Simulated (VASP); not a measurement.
# ZrP2H2O6: single point with r2SCAN

The system is ZrP2H2O6, a slab with vacuum.

```xyz
11
Lattice="5.5725 0.0000 0.0000 -2.8818 4.7869 0.0000 0.0000 0.0000 18.4311" Properties=species:S:1:pos:R:3 pbc="T T T"
P    -0.0680    3.2005    1.1145
P     2.7983    1.5891    3.3643
Zr   -2.7946    4.7306    5.0068
H    -0.0006    3.1444    2.5256
H     2.8107    1.6015    1.8979
O    -1.3265    3.9259    0.6236
O    -0.0264    1.7528    0.5675
O     1.2422    3.9168    0.5750
O     4.1277    0.8571    3.7820
O     2.8106    3.0375    3.8136
O     1.5750    0.8491    3.8609
```

```
Program             : VASP 6.6.1
Task                : single point
Functional          : r2SCAN
Potentials or basis : VASP PAW PBE potentials, release 64 (P, Zr_sv, H, O)
Cutoff              : 520 eV
k mesh              : 4 × 4 × 1, shifted
Occupations         : fermi-dirac, width 0.1 eV
Spin                : no spin polarisation
```

```yaml
Largest_force: 5.502 eV/Å
Band_gap_on_the_k_mesh: zero (band 30 reaches -3.45 eV, above the bottom of band 31 at -3.47 eV)
```

Forces on the atoms (eV/Å):
```
P    1.168  0.230 -3.789
P    2.161 -1.096 -3.011
Zr  -0.500  0.445 -5.461
H   -0.074  0.121  0.235
H   -0.159 -0.062  1.444
O    1.094 -0.538  1.299
O    0.003  1.316  1.169
O   -2.143 -1.147  1.564
O    0.016 -0.135  2.034
O   -0.096  1.732  2.335
O   -1.470 -0.867  2.180
```

Levels at points of the mesh, in eV from the Fermi level:
```
           k point  band 27  band 28  band 29  band 30  band 31  band 32  band 33  band 34
(0.12, 0.00, 0.00)    -1.07    -0.45    -0.40    -0.36     0.27     0.27     0.33     0.52
```

Run time: 55 min on 1 thread of AMD EPYC 7R43 64-Core Processor (Zen 3) (shared host), peak memory 0.63 GiB.

Caveat: the PAW data sets were made with another functional, which shifts forces and pressure a little.
